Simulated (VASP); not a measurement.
A run of VASP 6.6.1:

Contents of INCAR:

```
PREC     = Accurate       # precision mode
ENCUT    = 500            # plane-wave cutoff, eV
EDIFF    = 1E-7           # SCF threshold, eV
ISMEAR   = -1             # smearing method
SIGMA    = 0.02           # smearing width, eV
LREAL    = False          # projectors in reciprocal space
LASPH    = True           # aspherical terms in the spheres
NELM     = 120            # most SCF steps
ALGO     = Normal         # electronic algorithm
ISIF     = 8              # what is computed and relaxed
LWAVE    = False          # write WAVECAR
LCHARG   = False          # write CHGCAR
IBRION   = 2              # ionic algorithm
NSW      = 80             # ionic steps
EDIFFG   = -0.01          # ionic threshold
GGA_COMPAT= False        
NELMIN   = 4
```

The input KPOINTS:

```
regular mesh
0
Gamma
  7 7 7
```

POSCAR

```
Na
1.0
   -2.1410000000      2.1410000000      2.1410000000
    2.1410000000     -2.1410000000      2.1410000000
    2.1410000000      2.1410000000     -2.1410000000
Na
1
Direct
    0.0000000000      0.0000000000      0.0000000000
```

Potentials or basis: VASP PAW LDA potentials, release 64 (Na_pv).

The run is started by

```console
$ cat potpaw_LDA.64/Na_pv/POTCAR > POTCAR
$ mpirun -np 1 vasp_std > vasp.out
```

Hardware: 1 thread of AMD EPYC 7R13 Processor (Zen 3), on a shared host.

Question: Estimate the wall time of this run.

Answer: Wall time 6.4 s on 1 thread of AMD EPYC 7R13 Processor (Zen 3) (shared host), peak memory 0.1 GiB. Counts: scf iterations 25, k points 20, ion steps 3.
